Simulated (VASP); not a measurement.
Runs of VASP 6.6.1 on Ti. The structure is that of space group P6_3/mmc (No. 194), or close to it. The cells are those of the table. 

| cell | further INCAR settings | gap on the mesh (eV) | pressure (GPa) |
| --- | --- | --- | --- |
| a = 2.950, b = 2.950, c = 4.311 Å, angles 90.0, 90.0, 120.0°, 2 atoms | ALGO = Fast; EDIFF = 1e-06; NBANDS = 19 | none | (a) |
| a = 2.950, b = 2.950, c = 4.499 Å, angles 90.0, 90.0, 120.0°, 2 atoms | ALGO = Fast; EDIFF = 1e-06; NBANDS = 19 | none | 2.7 |
| a = 2.832, b = 2.832, c = 5.061 Å, angles 90.0, 90.0, 120.0°, 2 atoms | ALGO = Fast; EDIFF = 1e-06; NBANDS = 19 | none | -1.4 |
| a = 2.832, b = 2.832, c = 4.873 Å, angles 90.0, 90.0, 120.0°, 2 atoms | ALGO = Fast; EDIFF = 1e-06; NBANDS = 19 | none | 2.8 |
| a = 3.068, b = 3.068, c = 4.499 Å, angles 90.0, 90.0, 120.0°, 2 atoms | ALGO = Fast; EDIFF = 1e-07; NBANDS = 19 | none | (b) |

Alike in all rows: task single point; level PBE; potentials or basis VASP PAW PBE potentials, release 64 (Ti_sv); no spin polarisation; k mesh 18 × 18 × 10; cutoff (eV) 520; smearing gaussian 0.15 eV.

Q: Estimate the missing entries.

A: (a) 8.3; (b) -5.3.

Caveats: the stress differs along the axes, from 5 to 15 GPa (at least some runs); the stress differs along the axes, from -9 to 3 GPa (at least some runs); the stress differs along the axes, from -3 to 6 GPa (at least some runs); the stress differs along the axes, from -8 to -1 GPa (at least some runs).

A gap of «none» marks levels without a gap at the run's occupations.

Cost: 5 timed runs behind this (PBE single point; inputs of 2 atoms) took 3.4 to 5.2 min of wall time each (median 3.8 min), on one MPI rank of Intel Xeon Platinum 8375C (Ice Lake). Launch command: `mpirun -np 1 vasp_std > vasp.out`. The hosts were shared with other jobs.
